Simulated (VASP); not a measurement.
Here is a VASP 6.6.1 calculation.

INCAR

```
SYSTEM = As
ALGO = Normal
EDIFF = 1E-7
ENCUT = 520
GGA = PE
ISIF = 2
ISMEAR = 0
LASPH = .TRUE.
LCHARG = .FALSE.
LREAL = .FALSE.
LWAVE = .FALSE.
NBANDS = 18
NELM = 60
PREC = Accurate
SIGMA = 0.02
```

The input KPOINTS:

```
k-points
0
G
  8 8 8
  0 0 0
```

The input POSCAR:

```
As
1.0
   -2.9048385124      2.9048385124      2.9048385124
    2.9048385124     -2.9048385124      2.9048385124
    2.9048385124      2.9048385124     -2.9048385124
As
4
Direct
    0.0729483895      0.0729483895      0.0729483895
    0.5000000000      0.0000000000      0.4270516105
    0.0000000000      0.4270516105      0.5000000000
    0.4270516105      0.5000000000      0.0000000000
```

Potentials or basis: VASP PAW PBE potentials, release 64 (As).

Command:

```sh
$ cat potpaw_PBE.64/As/POTCAR > POTCAR
$ mpirun -np 1 vasp_std > vasp.out
```

(1) Estimate the pressure.

(2) What does it give for the largest force?

Answers

(1) 0.2 GPa.

(2) 0.048 eV/Å.

Time and hardware: the PBE single point behind this (4 atoms in its input) needed 39 s (wall time) on one MPI rank of AMD EPYC 9R45 (Zen 5). The host was shared with other jobs, which can slow a run.
